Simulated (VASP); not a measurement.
Crystal: TePb2S.

```xyz
4
Lattice="2.2220 1.2829 7.2599 -2.2220 1.2829 7.2599 0.0000 -2.5657 7.2599" Properties=species:S:1:pos:R:3 pbc="T T T"
Te    0.0000    0.0000   10.8898
Pb    0.0000    0.0000   16.1542
Pb    0.0000    0.0000    5.6254
S     0.0000    0.0000    0.0000
```

Base run:

| Item | Value |
| --- | --- |
| Program | VASP 6.6.1 |
| Functional | LDA |
| Potentials or basis | VASP PAW LDA potentials, release 64 (Te, Pb_d, S) |
| Cutoff | 500 eV |
| k mesh | 5 × 5 × 5 |
| Occupations | gaussian, width 0.01 eV |
| Spin | no spin polarisation |

Its results: band gap on the k mesh 0.63 eV; pressure -4.0 GPa; largest force 0.028 eV/Å.

**Question.** The run is repeated on the same cell with these changes: k mesh from 5 × 5 × 5 to 4 × 4 × 4. What comes out?

**Answer.** Band gap on the k mesh 0.52 eV (least direct gap 0.55 eV); pressure -3.9 GPa; largest force 0.023 eV/Å.

Caveats: the cell stands under tension; spin-orbit coupling is left out, which moves the levels of the heavy elements.

A k mesh can miss the band edges.

Cost: of two timed runs behind this (LDA single point; inputs of 4 atoms), the shorter took 1.7 min of wall time and the longer 1.8 min, on one MPI rank of Intel Xeon 8481C. Launch command: `mpirun -np 1 vasp_std > vasp.out`. The hosts were shared with other jobs.
